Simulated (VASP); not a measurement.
# NaSi12O24 (a cell with a defect) in VASP: further runs

NaSi12O24 (a cell with a defect) is run at these levels: PBE; tasks: single point.

Program: VASP 6.6.1. These are calculated values, not measurements. Logs are shortened: lines on timing, memory, paths and dates and some standing lists are left out, and cuts for length are marked.

## 1. The cell of the first run

The cell holds a defect, 37 atoms: a = 7.326 Å, b = 7.326 Å, c = 9.833 Å, α = 70.39°, β = 70.39°, γ = 71.07°.

## 2. Single point, PBE

Contents of INCAR:

```
PREC = Accurate
ENCUT = 520
EDIFF = 1E-6
ISMEAR = -1
SIGMA = 0.02
LREAL = Auto
LASPH = True
NELM = 120
ALGO = Normal
ISIF = 2
LWAVE = False
LCHARG = False
GGA = PE
NELECT = 198.0
NBANDS = 124
GGA_COMPAT = False
```

Contents of KPOINTS:

```
regular mesh
0
Gamma
  1 1 1
```

Contents of POSCAR:

```
NaSi12O24
1.0
   -2.4582790000      4.2578640000      5.4316250000
    4.9165580000      0.0000000000      5.4316250000
    4.9165580000      8.5157280000      0.0000000000
Si O Na
12 24 1
Direct
    0.3488919505      0.9674912682      0.0225659538
   -0.0375847545     -0.0416364731      0.2707614396
    0.1113084723      0.5738271915      0.9613580498
    0.3881860056      0.9376603111      0.5408881990
   -0.0159979150      0.0095541712      0.7751559170
    0.0799956929      0.5310369170      0.4914775600
    0.9028318044      0.3659413528      0.3233035346
    0.4947893663      0.5044696031      0.5230033380
    0.5387244380      0.0946403469      0.2126752533
    0.9092482109      0.4270369707      0.8268047988
    0.4888495503      0.5300536325      0.0363850394
    0.6094368619      0.0761774800      0.6955953414
    0.4974478836      1.0516281296      0.0764508407
    0.5031279526      0.3296430874      0.1899132527
    0.1130518477      0.0244944667      0.1034838839
    0.3260917690      0.5693492822      0.9530419004
    0.8987213811      0.1337320743      0.3506531192
    0.9759261060      0.4619492996      0.1306804734
    0.5606125149      1.0111822979      0.5679594457
    0.5655154080      0.3256911830      0.6692924319
    0.1598867914      0.0341803616      0.6285691355
    0.3068315370      0.4465709898      0.5129981893
    0.9188671445      0.1903220945      0.8418292206
    0.9401186761      0.5613840970      0.6594036979
    0.0181301946      0.3977858526      0.4204225519
    0.0710231003      0.7571452656      0.3720989325
    0.6762304461      0.5193049600      0.3687885202
    0.7589323255      0.9689667839      0.2388837892
    0.4256631337      0.6980889663      0.5818509312
    0.3718227200      0.0272291291      0.3699072383
    0.1022643638      0.4388812418      0.8696346627
   -0.0131135883      0.7999499402      0.9144533357
    0.7006055929      0.5206495563      0.9169993062
    0.8026258828      0.9497042210      0.7320370200
    0.4331982395      0.7300632154      0.0899865298
    0.4173582742      0.0088861738      0.8421529233
    0.7229044313      0.7299572813      0.1177904281
```

Potentials or basis: VASP PAW PBE potentials, release 64 (Si, O, Na_pv).

Run with:

```
> cat potpaw_PBE.64/Si/POTCAR potpaw_PBE.64/O/POTCAR potpaw_PBE.64/Na_pv/POTCAR > POTCAR
> mpirun -np 1 vasp_gam > vasp.out
```

OUTCAR:

```text
PREC = Accurate
   ENCUT = 520
   EDIFF = 1E-6
   ISMEAR = -1
   LREAL = Auto
   LASPH = True
   NELM = 120
   ISIF = 2
   GGA = PE
   NELECT = 198.0

 ion  position               nearest neighbor table
   1  0.349  0.967  0.023-  15 1.62  36 1.62  35 1.63  13 1.70  11 3.00   2 3.06  12 3.12
   2  0.962  0.958  0.271-  17 1.59  28 1.60  26 1.61  15 1.66   1 3.06   7 3.07   9 3.12
   3  0.111  0.574  0.961-  16 1.54  31 1.57  32 1.61  18 1.71  37 2.81  10 2.90  11 2.99   5 3.12

   4  0.388  0.938  0.541-  29 1.61  30 1.62  21 1.65  19 1.65   9 2.98   8 3.06   5 3.09  12 3.12

   5  0.984  0.010  0.775-  23 1.54  21 1.58  32 1.68  34 1.74  12 2.95   4 3.09  10 3.11   3 3.12

   6  0.080  0.531  0.491-  25 1.61  22 1.63  24 1.67  26 1.67  10 3.03   8 3.09   7 3.11
   7  0.903  0.366  0.323-  25 1.58  17 1.64  27 1.69  18 1.74  37 2.97   8 3.04   2 3.07   6 3.11

   8  0.495  0.504  0.523-  29 1.58  22 1.61  27 1.65  20 1.69  12 3.02   7 3.04   4 3.06   6 3.09

   9  0.539  0.095  0.213-  14 1.60  13 1.61  28 1.63  30 1.66  37 2.88   4 2.98  11 3.05   2 3.12

  10  0.909  0.427  0.827-  33 1.55  24 1.59  31 1.64  23 1.67   3 2.90   6 3.03  11 3.09   5 3.11

  11  0.489  0.530  0.036-  16 1.57  33 1.60  35 1.61  14 1.72   3 2.99   1 3.00   9 3.05  10 3.09

  12  0.609  0.076  0.696-  34 1.50  19 1.66  20 1.69  36 1.71   5 2.95   8 3.02   4 3.12   1 3.12

  13  0.497  0.052  0.076-   9 1.61   1 1.70
  14  0.503  0.330  0.190-   9 1.60  11 1.72
  15  0.113  0.024  0.103-   1 1.62   2 1.66
  16  0.326  0.569  0.953-   3 1.54  11 1.57
  17  0.899  0.134  0.351-   2 1.59   7 1.64
  18  0.976  0.462  0.131-   3 1.71   7 1.74  37 2.22
  19  0.561  0.011  0.568-   4 1.65  12 1.66
  20  0.566  0.326  0.669-   8 1.69  12 1.69
  21  0.160  0.034  0.629-   5 1.58   4 1.65
  22  0.307  0.447  0.513-   8 1.61   6 1.63
  23  0.919  0.190  0.842-   5 1.54  10 1.67
  24  0.940  0.561  0.659-  10 1.59   6 1.67
  25  0.018  0.398  0.420-   7 1.58   6 1.61
  26  0.071  0.757  0.372-   2 1.61   6 1.67
  27  0.676  0.519  0.369-   8 1.65   7 1.69
  28  0.759  0.969  0.239-   2 1.60   9 1.63
  29  0.426  0.698  0.582-   8 1.58   4 1.61
  30  0.372  0.027  0.370-   4 1.62   9 1.66
  31  0.102  0.439  0.870-   3 1.57  10 1.64
  32  0.987  0.800  0.914-   3 1.61   5 1.68  37 2.32
  33  0.701  0.521  0.917-  10 1.55  11 1.60
  34  0.803  0.950  0.732-  12 1.50   5 1.74
  35  0.433  0.730  0.090-  11 1.61   1 1.63  37 2.23
  36  0.417  0.009  0.842-   1 1.62  12 1.71
  37  0.723  0.730  0.118-  18 2.22  35 2.23  32 2.32   3 2.81   9 2.88   7 2.97

  LATTYP: Found a base centered monoclinic cell.
 ALAT       =    11.9240405084
 B/A-ratio  =     0.7141646479
 C/A-ratio  =     0.8246462911
 COS(beta)  =    -0.4123231455

  Lattice vectors:

 A1 = (   2.4582790000,  -4.2578640000,  -5.4316250000)
 A2 = (  -4.9165580000,   0.0000000000,  -5.4316250000)
 A3 = (   4.9165580000,   8.5157280000,   0.0000000000)

Analysis of symmetry for initial positions (statically):
=====================================================================
 Subroutine PRICEL returns:
 Original cell was already a primitive cell.

 Routine SETGRP: Setting up the symmetry group for a
 base centered monoclinic supercell.

 Subroutine GETGRP returns: Found  1 space group operations
 (whereof  1 operations were pure point group operations)
 out of a pool of  4 trial point group operations.

The static configuration has the point symmetry C_1 .

Analysis of symmetry for dynamics (positions and initial velocities):
=====================================================================
 Subroutine PRICEL returns:
 Original cell was already a primitive cell.

 Routine SETGRP: Setting up the symmetry group for a
 base centered monoclinic supercell.

 Subroutine GETGRP returns: Found  1 space group operations
 (whereof  1 operations were pure point group operations)
 out of a pool of  4 trial point group operations.

The dynamic configuration has the point symmetry C_1 .

 Subroutine INISYM returns: Found  1 space group operations
[... 43 lines left out ...]
   NFREE  =      0    steps in history (QN), initial steepest desc. (CG)
   ISIF   =      2    stress and relaxation
   ISYM   =      2    0-nonsym 1-usesym 2-fastsym
   POTIM  = 0.5000    time-step for ionic-motion
   TEBEG  =    0.0;   TEEND  =   0.0 temperature during run
   PSTRESS=    0.0 pullay stress
   NELECT =     198.0000    total number of electrons
   NUPDOWN=      -1.0000    fix difference up-down
   EMIN   =  10.00;   EMAX   =-10.00  energy-range for DOS
   EFERMI =   0.00;   METHOD = LEGACY
   ISMEAR =    -1;   SIGMA  =   0.02  broadening in eV -4-tet -1-fermi 0-gaus
   EFERMI_NEDOS =   21; number of points for ismear=-14 and -15
   IALGO  =     38    algorithm
   IMIX   =      4    mixing-type and parameters
     AMIX     =   0.40;   BMIX     =  1.00
     AMIX_MAG =   1.60;   BMIX_MAG =  1.00
  volume/ion in A,a.u.               =      12.29        82.95
  Fermi-wavevector in a.u.,A,eV,Ry     =   1.240744  2.344667 20.945443  1.539447
  Thomas-Fermi vector in A             =   2.375172
   LORBIT       =      0    0 simple, 1 ext, 2 COOP (PROOUT), +10 PAW based schemes
   GGA     = PE    functional components
[... 5 lines left out ...]
 non-spin polarized calculation
  energy-cutoff  :      520.00
  volume of cell :      454.82
 maximum number of plane-waves:      6121
 NGX is ok and might be reduce to    54

 number of electron     198.0000007 magnetization

 Free energy of the ion-electron system (eV)
  ---------------------------------------------------
  ext. energy  EPLUGINS =         0.00000000
  ---------------------------------------------------
  free energy    TOTEN  =      -287.25812083 eV

  energy without entropy =     -287.25812083  energy(sigma->0) =     -287.25812083

 E-fermi :   2.1232     XC(G=0):  -9.3381

 val. band max:        1.6215342770   @ k =   0.0000   0.0000   0.0000
 cond. band min:       6.7768479001   @ k =   0.0000   0.0000   0.0000
 fundamental gap:      5.1553136231
 Fermi energy:         2.1232476267

 k-point     1 :       0.0000    0.0000    0.0000
  band No.  band energies     occupation
      1     -19.1450      2.00000
      2     -19.0910      2.00000
      3     -19.0384      2.00000
      4     -18.2430      2.00000
      5     -17.7272      2.00000
      6     -17.5337      2.00000
[... 103 lines left out ...]
    110      10.3156      0.00000
    111      10.4145      0.00000
 [bands above 111 left out]

------------------------ aborting loop because EDIFF is reached ----------------------------------------

  FORCE on cell =-STRESS in cart. coord.  units (eV):
  Direction    XX          YY          ZZ          XY          YZ          ZX
  --------------------------------------------------------------------------------------
  -------------------------------------------------------------------------------------
  Total       13.2198171      4.0974628     -4.5518655     -5.1474543     12.1358274      0.3499815
  in kB       46.5686133     14.4338730    -16.0345687    -18.1326117     42.7501113      1.2328579
  external PRESSURE =      14.9893059 kB  Pullay stress =       0.0000000 kB

 VOLUME and BASIS-vectors are now :
 -----------------------------------------------------------------------------
  energy-cutoff  :      520.00
  volume of cell :      454.82
      direct lattice vectors                 reciprocal lattice vectors
    -2.458279000  4.257864000  5.431625000    -0.101697163  0.058714886  0.092053483
     4.916558000  0.000000000  5.431625000     0.101697163 -0.058714886  0.092053483
     4.916558000  8.515728000  0.000000000     0.050848581  0.088072329 -0.046026742

 POSITION                                       TOTAL-FORCE (eV/Angst)
 -----------------------------------------------------------------------------------
      4.01000      1.67770      7.15010        -0.167257      0.340453      1.179354
      3.67718      6.40356     10.43295        -0.700140      0.152546      1.176944
      7.27420      8.66060      3.72140         1.384432      0.234377     -3.090511
      6.31510      6.25890      7.20150         0.882052      0.127766      0.631977
      1.43912     10.79076      5.39663        -2.040030     -0.890637     -3.965431
      4.83060      4.52590      3.31890         1.460926      0.595757      1.535406
[... 29 lines left out ...]
      3.15820      8.94860      2.31520         0.745513      0.326240      0.213436
      2.39090      4.08110      7.89140         0.444359      0.111866      0.137460
 -----------------------------------------------------------------------------------
    total drift:                               -0.003712      0.004381     -0.008043

  FREE ENERGIE OF THE ION-ELECTRON SYSTEM (eV)
  ---------------------------------------------------
  free  energy   TOTEN  =      -287.2581208320 eV

  energy  without entropy=     -287.2581208320  energy(sigma->0) =     -287.25812083
```

Run time: 2.2 min. Hardware: 1 thread of Intel Xeon 8481C, shared host; peak memory 0.48 GiB.

Results:

* Free energy: -287.2581 eV
* Largest force: 6.853 eV/Å

Forces in eV/Å, atoms in the order of the input:
```
Si  -0.167  0.340  1.179
Si  -0.700  0.153  1.177
Si   1.384  0.234 -3.091
Si   0.882  0.128  0.632
Si  -2.040 -0.891 -3.965
Si   1.461  0.596  1.535
Si  -0.629 -2.719 -0.112
Si  -0.960  1.811 -1.392
Si   1.336  0.956 -0.970
Si  -3.039  0.451  0.482
Si  -0.406  2.713 -0.716
Si   4.443 -4.437 -2.745
O   -0.171 -0.893 -0.524
O    0.734 -2.311  2.278
O   -0.297  0.281  0.097
O   -1.243  0.222  0.421
O    2.260  0.670  2.059
O    1.111  1.939  0.289
O   -0.017 -0.292 -0.421
O   -1.944 -0.540 -0.142
O   -0.973  0.717  0.366
O   -0.219 -1.351 -0.541
O    2.978  0.311  1.528
O   -1.661 -2.570  0.198
O   -0.338  1.150  0.555
O   -0.343  0.178 -1.092
O   -0.842 -0.065 -0.365
O   -0.626 -1.345 -1.500
O    1.212  0.172  0.917
O   -1.095 -0.677  0.798
O   -1.301 -0.910 -1.054
O    0.478  0.435  1.342
O    1.514  0.414 -0.600
O   -1.981  3.667  3.493
O    0.008  1.026 -0.466
O    0.746  0.326  0.213
Na   0.444  0.112  0.137
```

Levels at points of the mesh, in eV from the Fermi level:
```csv
k point,band 95,band 96,band 97,band 98,band 99,band 100,band 101,band 102,band 103,band 104
"(0.00, 0.00, 0.00)",-0.99,-0.88,-0.79,-0.67,-0.50,4.65,6.73,7.00,7.18,7.51
```

Caveat: the k points lie up to 0.94 Å⁻¹ apart, too coarse for converged energies, forces and pressures; the cell carries a net charge on a neutralising background, which shifts energy and pressure; the cell is charged against a uniform background, so pressure and absolute levels hang on convention; the atoms stand as in a frame of molecular dynamics.

[end of part 1 of 2]
